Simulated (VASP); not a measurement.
Write the native input for VASP 6.6.1 that does the following.

```yaml
Task: single point
Functional: PBE
Potentials_or_basis: VASP PAW PBE potentials, release 64 (La, Si, O)
Cutoff: 520 eV
k_mesh: 6 × 6 × 8
Occupations: gaussian, width 0.1 eV
Spin: no spin polarisation
Dipole_correction: no
Further_INCAR_settings: ALGO = Normal; EDIFF = 1e-06; NBANDS = 32
```

The structure of La3Si2O lies in POSCAR:

```
La3Si2O
1.0
    3.7183845758     -7.3248638817      0.0000000000
    3.7183845758      7.3248638817      0.0000000000
    0.0000000000      0.0000000000      4.3608489817
La Si O
3 2 1
Direct
    0.0000000000      0.5000000000      0.0000000000
    0.5000000000      0.0000000000      0.0000000000
    0.5000000000      0.5000000000      0.0000000000
    0.6652028812      0.3347971188      0.5000000000
    0.3347971188      0.6652028812      0.5000000000
    0.5000000000      0.5000000000      0.5000000000
```

The cell was generated, and may not be a known phase.

These files were run (other wordings do the same):

INCAR

```
SYSTEM = La3Si2O
ALGO = Normal
EDIFF = 1E-6
ENCUT = 520
GGA = PE
ISIF = 2
ISMEAR = 0
LASPH = .TRUE.
LCHARG = .FALSE.
LREAL = .FALSE.
LWAVE = .FALSE.
NBANDS = 32
NELM = 100
PREC = Accurate
SIGMA = 0.1
```

KPOINTS

```
k-points
0
G
  6 6 8
  0 0 0
```

Potentials or basis: VASP PAW PBE potentials, release 64 (La, Si, O).

Run with:

```sh
$ cat potpaw_PBE.64/La/POTCAR potpaw_PBE.64/Si/POTCAR potpaw_PBE.64/O/POTCAR > POTCAR
$ mpirun -np 1 vasp_std > vasp.out
```

Results of the run:

```json
{"Pressure": "0.0 GPa", "Largest force": "0.004 eV/Å", "Band gap on the k mesh": "zero (an odd number of electrons rules out a gap without spin polarisation)"}
```

Caveat: spin-orbit coupling is left out, which moves the levels of the heavy elements; an odd number of electrons without spin polarisation forces a metal; a magnetic or distorted state may lie lower.

It took 6.9 min on 1 thread of Intel(R) Xeon(R) 6975P-C (Granite Rapids), on a shared host, peak memory 0.68 GiB.
